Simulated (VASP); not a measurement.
The system is CoSi2.

```
Co Si
1.0
     0.00000    2.68250    2.68250
     2.68250    0.00000    2.68250
     2.68250    2.68250    0.00000
Co Si
1 2
Direct
  0.00000 0.00000 0.00000
  0.25000 0.25000 0.25000
  0.75000 0.75000 0.75000
```

| Property | Result |
| --- | --- |
| Program | VASP 6.6.1 |
| Task | relaxation of cell and atoms |
| Functional | PBE |
| Dispersion | D3(BJ) |
| Potentials or basis | VASP PAW PBE potentials, release 64 (Co, Si) |
| Cutoff | 600 eV |
| k mesh | 14 × 14 × 14 |
| Occupations | gaussian, width 0.1 eV |
| Spin | no spin polarisation |

At the start: pressure -6.3 GPa; volume 12.87 Å³/atom.

**Question.** Where does the relaxation end?

**Answer.** Over 5 steps the energy falls by 9.1 meV/atom and the volume is 12.43 Å³/atom (-3.4 %); space group Fm-3m (No. 225, to 0.1 Å) before and after.

Step by step:
```csv
step,energy change (eV),largest force (eV/Å),pressure (GPa),volume (Å³)
1,0.0000,0.0000,-6.31,38.61
2,0.0080,0.0000,8.16,35.84
3,-0.0274,0.0000,-0.20,37.28
4,-0.0274,0.0000,0.08,37.24
5,-0.0274,0.0000,0.00,37.28
```

Final structure:
```yaml
crystal:
  lattice:
    - [0.00000, 2.65133, 2.65133]
    - [2.65133, 0.00000, 2.65133]
    - [2.65133, 2.65133, 0.00000]
  atoms:
    - { symbol: Co, position: [0.00000, 0.00000, 0.00000] }
    - { symbol: Si, position: [0.25000, 0.25000, 0.25000] }
    - { symbol: Si, position: [0.75000, 0.75000, 0.75000] }
```

Caveat: the run has no spin polarisation.

Time and hardware: the PBE+D3(BJ) cell relaxation behind this (3 atoms in its input) took 4.9 min of wall time on one MPI rank of Intel Xeon 8259CL. Launch command: `mpirun -np 1 vasp_std > vasp.out`. The host was shared with other jobs, which can slow a run.
